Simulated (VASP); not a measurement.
# Os (R-3m) in VASP: single point with PBEsol

Aim: the single point of Os with PBEsol.

Program: VASP 6.6.1. These are calculated values, not measurements. Logs are shortened: lines on timing, memory, paths and dates and some standing lists are left out, and cuts for length are marked.

## Step 1: The cell of the first run

Symmetry: R-3m, No. 166, trigonal system. Conventional cell: a = 2.868 Å, b = 2.868 Å, c = 6.159 Å, α = 90.00°, β = 90.00°, γ = 120.00°. Os (site symmetry -3m) has 12 Os at 2.64 to 2.87 Å within 3.5 Å.

## Step 2: Single point, PBEsol

Input file INCAR:

```
SYSTEM = Os
ALGO     = Normal         ! electronic algorithm
EDIFF    = 1E-6           ! SCF threshold, eV
ENCUT    = 560            ! plane-wave cutoff, eV
GGA      = PS             ! functional
GGA_COMPAT= .FALSE.      
ISIF     = 2              ! what is computed and relaxed
ISMEAR   = 0              ! smearing method
ISYM     = 0            
LASPH    = .TRUE.         ! aspherical terms in the spheres
LCHARG   = .FALSE.        ! write CHGCAR
LREAL    = .FALSE.        ! projectors in reciprocal space
LWAVE    = .FALSE.        ! write WAVECAR
NBANDS   = 14             ! bands
NELM     = 120            ! most SCF steps
PREC     = Accurate       ! precision mode
SIGMA    = 0.1            ! smearing width, eV
```

Input file KPOINTS:

```
k-points
0
G
  12 12 17
  0 0 0
```

Input file POSCAR:

```
Os
1.0
    2.8679136055      0.0000000000      0.0000000000
   -1.4339568027      2.4836860382      0.0000000000
    1.4339568027      0.8278953461      2.0528729578
Os
1
Direct
    0.0000000000      0.0000000000      0.0000000000
```

Potentials or basis: VASP PAW PBE potentials, release 64 (Os_sv_GW).

The run is started by

```sh
> cat potpaw_PBE.64/Os_sv_GW/POTCAR > POTCAR
> mpirun -np 1 vasp_std > vasp.out
```

OUTCAR:

```text
SYSTEM = Os
   EDIFF = 1E-6
   ENCUT = 560
   GGA = PS
   ISIF = 2
   ISMEAR = 0
   ISYM = 0
   LASPH = .TRUE.
   LREAL = .FALSE.
   NELM = 120
   PREC = Accurate

 ion  position               nearest neighbor table
   1  0.000  0.000  0.000-

IMPORTANT INFORMATION: All symmetrisations will be switched off!
NOSYMM: (Re-)initialisation of all symmetry stuff for point group C_1.

----------------------------------------------------------------------------------------

                                     Primitive cell

  volume of cell :      14.6226

  direct lattice vectors                    reciprocal lattice vectors
     2.867913606  0.000000000  0.000000000     0.348685539  0.201313690 -0.324748136
    -1.433956803  2.483686038  0.000000000     0.000000000  0.402627379 -0.162374068
     1.433956803  0.827895346  2.052872958     0.000000000  0.000000000  0.487122204

  length of vectors
     2.867913606  2.867913605  2.637409751     0.517271842  0.434136090  0.487122204

  position of ions in fractional coordinates (direct lattice)
     0.000000000  0.000000000  0.000000000

  ion indices of the primitive-cell ions
   primitive index   ion index
                 1           1

----------------------------------------------------------------------------------------

 KPOINTS: k-points

Automatic generation of k-mesh.
 Grid dimensions read from file:
 generate k-points for:   12   12   17

 Generating k-lattice:

  Cartesian coordinates                     Fractional coordinates (reciprocal lattice)
     0.029057128  0.016776141 -0.027062345     0.083333333  0.000000000  0.000000000
     0.000000000  0.033552282 -0.013531172     0.000000000  0.083333333  0.000000000
     0.000000000  0.000000000  0.028654247     0.000000000  0.000000000  0.058823529

  Length of vectors
     0.043105987  0.036178007  0.028654247

  Shift w.r.t. Gamma in fractional coordinates (k-lattice)
     0.000000000  0.000000000  0.000000000

 -----------------------------------------------------------------------------
|                                                                             |
|           W    W    AA    RRRRR   N    N  II  N    N   GGGG   !!!           |
|           W    W   A  A   R    R  NN   N  II  NN   N  G    G  !!!           |
|           W    W  A    A  R    R  N N  N  II  N N  N  G       !!!           |
|           W WW W  AAAAAA  RRRRR   N  N N  II  N  N N  G  GGG   !            |
|           WW  WW  A    A  R   R   N   NN  II  N   NN  G    G                |
|           W    W  A    A  R    R  N    N  II  N    N   GGGG   !!!           |
|                                                                             |
|     Your reciprocal lattice and k-lattice belong to different lattice       |
|     classes:                                                                |
|                                                                             |
|        The reciprocal lattice is rhombohedral (trigonal),                   |
|        whereas your k-lattice is base-centered monoclinic.                  |
|                                                                             |
|     Results are often still useful ...                                      |
|                                                                             |
 -----------------------------------------------------------------------------

 WARNING: IBZKPT: internal override: KBLOWUP is changed to .FALSE.
      ... skipping the blow-up phase ...

 Subroutine IBZKPT returns following result:
 ===========================================

 Found   1226 irreducible k-points:

 Following reciprocal coordinates:
            Coordinates               Weight
  0.000000  0.000000  0.000000      1.000000
  0.083333  0.000000 -0.000000      2.000000
  0.166667  0.000000  0.000000      2.000000
  0.250000 -0.000000 -0.000000      2.000000
  0.333333  0.000000 -0.000000      2.000000
  0.416667  0.000000 -0.000000      2.000000
[... 16 lines left out ...]
  0.250000  0.166667 -0.000000      2.000000
  0.333333  0.166667 -0.000000      2.000000
 [... further k-points ...]
   k-points           NKPTS =   1226   k-points in BZ     NKDIM =   1226   number of bands    NBANDS=     14
   number of dos      NEDOS =    301   number of ions     NIONS =      1
   total plane-waves  NPLWV =  11520
   dimension x,y,z NGX =    24 NGY =   24 NGZ =   20
   dimension x,y,z NGXF=    48 NGYF=   48 NGZF=   40
   ions per type =               1
   NGX,Y,Z   is equivalent  to a cutoff of  13.91, 13.91, 12.61 a.u.
   NGXF,Y,Z  is equivalent  to a cutoff of  27.82, 27.82, 25.21 a.u.
 SYSTEM =  Os
   PREC   = accura    normal or accurate (medium, high low for compatibility)
   ISTART =      0    job   : 0-new  1-cont  2-samecut
   ICHARG =      2    charge: 1-file 2-atom 10-const
   ISPIN  =      1    spin polarized calculation?
   LNONCOLLINEAR =      F non collinear calculations
   LSORBIT =      F    spin-orbit coupling
   LASPH  =      T    aspherical Exc in radial PAW
   ENCUT  =  560.0 eV  41.16 Ry    6.42 a.u.   5.53  5.53  5.09*2*pi/ulx,y,z
   NELM   =    120;   NELMIN=  2; NELMDL= -5     # of ELM steps
   EDIFF  = 0.1E-05   stopping-criterion for ELM
   LREAL  =      F    real-space projection
   EDIFFG = 0.1E-04   stopping-criterion for IOM
   NSW    =      0    number of steps for IOM
   IBRION =     -1    ionic relax: 0-MD 1-quasi-New 2-CG
   NFREE  =      0    steps in history (QN), initial steepest desc. (CG)
   ISIF   =      2    stress and relaxation
   ISYM   =      0    0-nonsym 1-usesym 2-fastsym
   POTIM  = 0.5000    time-step for ionic-motion
   TEBEG  =    0.0;   TEEND  =   0.0 temperature during run
   PSTRESS=    0.0 pullay stress
   NELECT =      16.0000    total number of electrons
   NUPDOWN=      -1.0000    fix difference up-down
   EMIN   =  10.00;   EMAX   =-10.00  energy-range for DOS
   EFERMI =   0.00;   METHOD = LEGACY
   ISMEAR =     0;   SIGMA  =   0.10  broadening in eV -4-tet -1-fermi 0-gaus
   EFERMI_NEDOS =   21; number of points for ismear=-14 and -15
   IALGO  =     38    algorithm
   IMIX   =      4    mixing-type and parameters
     AMIX     =   0.40;   BMIX     =  1.00
     AMIX_MAG =   1.60;   BMIX_MAG =  1.00
  volume/ion in A,a.u.               =      14.62        98.68
  Fermi-wavevector in a.u.,A,eV,Ry     =   1.686967  3.187905 38.720237  2.845857
  Thomas-Fermi vector in A             =   2.769537
   LORBIT       =      0    0 simple, 1 ext, 2 COOP (PROOUT), +10 PAW based schemes
   GGA     = PS    functional components
   LHFCALC =     F    Hartree Fock is set to
   AEXX    =    0.0000 exact exchange contribution
   IVDW    =     0    specifies the selected vdW correction
   LEPSILON=     F    determine dielectric tensor
   LRPA    =     F    only Hartree local field effects (RPA)
 non-spin polarized calculation
 Gauss-broadening in eV      SIGMA  =   0.10
  energy-cutoff  :      560.00
  volume of cell :       14.62
 maximum number of plane-waves:       458
 NGX is ok and might be reduce to    24

 number of electron      15.9999999 magnetization

 Free energy of the ion-electron system (eV)
  ---------------------------------------------------
  ext. energy  EPLUGINS =         0.00000000
  ---------------------------------------------------
  free energy    TOTEN  =       -12.89391669 eV

  energy without entropy =      -12.88804621  energy(sigma->0) =      -12.89098145

 E-fermi :  12.7758     XC(G=0): -14.4532

 val. band max:       12.7701271927   @ k =   0.0000  -0.3333   0.1176
 cond. band min:      12.7805607615   @ k =   0.5000   0.2500   0.4118
 fundamental gap:      0.0104335688
 Fermi energy:        12.7758472696

 k-point     1 :       0.0000    0.0000    0.0000
  band No.  band energies     occupation
      1     -73.8118      2.00000
      2     -32.7328      2.00000
      3     -32.7323      2.00000
      4     -32.5052      2.00000
      5       2.2142      2.00000
      6       8.9083      2.00000
      7       8.9108      2.00000
      8      11.4404      2.00000
      9      13.0328      0.00028
     10      13.0350      0.00025
     11      26.0423      0.00000
     12      30.5196      0.00000
     13      30.5221      0.00000
     14      34.6434      0.00000

 k-point     2 :       0.0833    0.0000   -0.0000
  band No.  band energies     occupation
      1     -73.8040      2.00000
      2     -32.7701      2.00000
      3     -32.7630      2.00000
      4     -32.5554      2.00000
      5       2.6337      2.00000
      6       8.8375      2.00000
      7       9.1991      2.00000
      8      11.3627      2.00000
      9      12.6016      1.98625
     10      13.1275      0.00000
     11      26.8112      0.00000
     12      30.4187      0.00000
     13      30.7130      0.00000
     14      33.8889      0.00000

 k-point     3 :       0.1667    0.0000    0.0000
  band No.  band energies     occupation
      1     -73.7815      2.00000
      2     -32.9096      2.00000
      3     -32.8432      2.00000
      4     -32.6493      2.00000
      5       3.7880      2.00000
      6       8.4408      2.00000
      7      10.0515      2.00000
      8      11.1630      2.00000
      9      11.9549      2.00000
     10      13.3962      0.00000
     11      28.8178      0.00000
     12      30.2730      0.00000
     13      30.8466      0.00000
     14      33.5329      0.00000
[... 324 lines left out ...]
 k-point    23 :       0.2500    0.1667   -0.0000
  band No.  band energies     occupation
      1     -73.7206      2.00000
      2     -33.4483      2.00000
      3     -33.0160      2.00000
      4     -32.7689      2.00000
      5       6.2216      2.00000
      6       7.4280      2.00000
      7       9.9275      2.00000
      8      12.6743      1.84897
      9      14.4035      0.00000
     10      15.4522      0.00000
     11      23.9477      0.00000
     12      28.9011      0.00000
     13      30.3413      0.00000
     14      34.1458      0.00000

 k-point    24 :       0.3333    0.1667   -0.0000
  band No.  band energies     occupation
      1     -73.7012      2.00000
      2     -33.5249      2.00000
      3     -33.1571      2.00000
      4     -32.8040      2.00000
      5       6.1455      2.00000
      6       6.8220      2.00000
      7      11.4029      2.00000
      8      13.5684      0.00000
      9      14.9908      0.00000
     10      17.6484      0.00000
     11      21.5386      0.00000
     12      26.7129      0.00000
     13      28.6804      0.00000
     14      34.9314      0.00000

 [... further k-points ...]

------------------------ aborting loop because EDIFF is reached ----------------------------------------

  FORCE on cell =-STRESS in cart. coord.  units (eV):
  Direction    XX          YY          ZZ          XY          YZ          ZX
  --------------------------------------------------------------------------------------
  -------------------------------------------------------------------------------------
  Total       -3.1287306     -3.1286978      3.1496908     -0.0000290      0.0002632      0.0004559
  in kB     -342.8103487   -342.8067506    345.1069191     -0.0031759      0.0288349      0.0499556
  external PRESSURE =    -113.5033934 kB  Pullay stress =       0.0000000 kB

 VOLUME and BASIS-vectors are now :
 -----------------------------------------------------------------------------
  energy-cutoff  :      560.00
  volume of cell :       14.62
      direct lattice vectors                 reciprocal lattice vectors
     2.867913606  0.000000000  0.000000000     0.348685539  0.201313690 -0.324748136
    -1.433956803  2.483686038  0.000000000     0.000000000  0.402627379 -0.162374068
     1.433956803  0.827895346  2.052872958     0.000000000  0.000000000  0.487122204

 POSITION                                       TOTAL-FORCE (eV/Angst)
 -----------------------------------------------------------------------------------
      0.00000      0.00000      0.00000        -0.000000     -0.000000      0.000000
 -----------------------------------------------------------------------------------
    total drift:                               -0.000000     -0.000000      0.000000

  FREE ENERGIE OF THE ION-ELECTRON SYSTEM (eV)
  ---------------------------------------------------
  free  energy   TOTEN  =       -12.8939166949 eV

  energy  without entropy=      -12.8880462125  energy(sigma->0) =      -12.89098145
```

Wall time 5.1 min (1 thread of AMD EPYC 7R43 (Zen 3), shared host); peak memory 0.35 GiB.

Results:

```yaml
Free_energy: -12.8939 eV
Pressure: -11.4 GPa
Band_gap_on_the_k_mesh: zero (bands 8 and 9 overlap by 4.03 eV)
```

Caveat: the stress differs along the axes, from -34 to 35 GPa; the PAW data sets were made with another functional, which shifts forces and pressure a little; spin-orbit coupling is left out, which moves the levels of the heavy elements.
